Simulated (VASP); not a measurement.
Input of a VASP 6.6.1 run:

File INCAR:

```
PREC = Accurate
ENCUT = 600
EDIFF = 1E-6
ISMEAR = 0
SIGMA = 0.1
LREAL = F
LASPH = T
NELM = 200
ALGO = Normal
ISIF = 2
LWAVE = F
LCHARG = F
ISPIN = 2
MAGMOM = 1.73 1.73
LORBIT = 11
LMAXMIX = 4
GGA = PS
NBANDS = 20
GGA_COMPAT = F
```

The input KPOINTS:

```
regular mesh
0
Gamma
  21 21 10
```

Contents of POSCAR:

```
Co
1.0
    2.4557515207      0.0000000000      0.0000000000
   -1.2278757604      2.1267432023      0.0000000000
    0.0000000000      0.0000000000      3.9674274044
Co
2
Direct
    0.3333333333      0.6666666667      0.2500000000
    0.6666666667      0.3333333333      0.7500000000
```

Potentials or basis: VASP PAW PBE potentials, release 64 (Co).

The run is started by

```console
$ cat potpaw_PBE.64/Co/POTCAR > POTCAR
$ mpirun -np 1 vasp_std > vasp.out
```

Q: Predict the net moment.

A: 3.11 μB per cell.

Q: Predict the site moments.

A: Co +1.56 μB.

Stress tensor (GPa, compression positive):
```
-0.94  0.00  0.00
 0.00 -0.94  0.00
 0.00  0.00 -1.06
```

Caveat: the PAW data sets were made with another functional, which shifts forces and pressure a little.

The PBEsol single point behind this (2 atoms in its input) took 3.2 min (wall time) on one MPI rank of virtual AMD Turin. The host was shared with other jobs.
